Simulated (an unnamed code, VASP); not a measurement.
# Al8H: VASP beside the unnamed code

INCAR

```
ALGO = Normal
DIPOL = 0.5 0.5 0.300
EDIFF = 1E-6
ENCUT = 520
GGA = PE
IDIPOL = 3
ISIF = 2
ISMEAR = 0
LASPH = T
LCHARG = F
LDIPOL = T
LREAL = Auto
LWAVE = F
NBANDS = 40
NELM = 100
PREC = Accurate
SIGMA = 0.1
```

The input KPOINTS:

```
k-points
0
Gamma
  5 4 1
```

The input POSCAR:

```
Al8H
1.0
    5.7135165837      0.0000000000      0.0000000000
    0.0000000000      8.0801326415      0.0000000000
    0.0000000000      0.0000000000     22.2432786975
Al H
16 2
Direct
    0.2500000000      0.2500000000      0.1798296040
    0.2500000000      0.7500000000      0.1798296040
    0.7500000000      0.2500000000      0.1798296040
    0.7500000000      0.7500000000      0.1798296040
    0.0000000000      0.0000000000      0.2440458181
    0.0000000000      0.5000000000      0.2440458181
    0.5000000000      0.0000000000      0.2440458181
    0.5000000000      0.5000000000      0.2440458181
    0.2500000000      0.2500000000      0.3102598702
    0.2500000000      0.7500000000      0.3102598702
    0.7500000000      0.2500000000      0.3102598702
    0.7500000000      0.7500000000      0.3102598702
    0.0000000000      0.0000000000      0.3705963860
    0.0000000000      0.5000000000      0.3705963860
    0.5000000000      0.0000000000      0.3705963860
    0.5000000000      0.5000000000      0.3705963860
    0.7500000000     -0.0464101292      0.4874856286
    0.7500000000      0.0464101292      0.4874856286
```

Input for the unnamed code:

```yaml
crystal:
  lattice:
    - [5.7135165837, 0.0, 0.0]
    - [0.0, 8.0801326415, 0.0]
    - [0.0, 0.0, 22.2432786975]
  atoms:
    - { symbol: Al, position: [0.25, 0.25, 0.179829604] }
    - { symbol: Al, position: [0.25, 0.75, 0.179829604] }
    - { symbol: Al, position: [0.75, 0.25, 0.179829604] }
    - { symbol: Al, position: [0.75, 0.75, 0.179829604] }
    - { symbol: Al, position: [0.0, 0.0, 0.2440458181] }
    - { symbol: Al, position: [0.0, 0.5, 0.2440458181] }
    - { symbol: Al, position: [0.5, 0.0, 0.2440458181] }
    - { symbol: Al, position: [0.5, 0.5, 0.2440458181] }
    - { symbol: Al, position: [0.25, 0.25, 0.3102598702] }
    - { symbol: Al, position: [0.25, 0.75, 0.3102598702] }
    - { symbol: Al, position: [0.75, 0.25, 0.3102598702] }
    - { symbol: Al, position: [0.75, 0.75, 0.3102598702] }
    - { symbol: Al, position: [0.0, 0.0, 0.370596386] }
    - { symbol: Al, position: [0.0, 0.5, 0.370596386] }
    - { symbol: Al, position: [0.5, 0.0, 0.370596386] }
    - { symbol: Al, position: [0.5, 0.5, 0.370596386] }
    - { symbol: H, position: [0.75, -0.0464101292, 0.4874856286] }
    - { symbol: H, position: [0.75, 0.0464101292, 0.4874856286] }
basis:
  ecutwfc: 420
kpoints:
  mp_grid: { grid: [5, 4, 1] }
hamiltonian:
  xc: pbe
  pseudopotentials: { kind: paw, paw: { folder: soft_1 } }
scf:
  occupations: { method: gaussian, width: 0.1 }
output:
  forces: true
  eigenvalues: true
efield:
  axis: 3
  dipole_correction: true
  ramp_width: 0.04
```

Alike in both runs: task single point; functional PBE; k mesh 5 × 4 × 1; occupations gaussian, width 0.1 eV; no spin polarisation.

```csv
,VASP,unnamed code
version,VASP 6.6.1,unnamed code
potentials or method,"VASP PAW PBE potentials, release 64 (Al, H)","scalar-relativistic, plane waves, PAW"
plane-wave cutoff (eV),520,420
valence electrons in the cell,50,50
```

```csv
,VASP,unnamed code,unnamed code less VASP
gap on the k mesh at the Fermi level (eV),none,none,-
rms of the force components (eV/Å),0.097,0.098,+0.0004
```

Atom by atom the forces differ by 0.006 eV/Å (rms over components). A gap of «none» marks a metal or a gap that the smearing closes. With one functional, cell and mesh, what is left measures potentials, basis and numerics.

Run times:

|  | VASP | unnamed code |
| --- | --- | --- |
| wall time | not given | 34 s |
| run on | 1 core | 1 thread |
| processor | AMD EPYC 9R45 (Zen 5) | Arm Neoverse V2 |
| launch command | `mpirun -np 1 vasp_std > vasp.out` | `dft run input.yaml --threads 1 --pin off --max-ram 3072MiB --backend cpu --events-out ev --progress --plain --runs-dir out` |

Each run was timed once on a shared host, so it is rough. A time includes anything else that the run computed. The unnamed code was a development build.
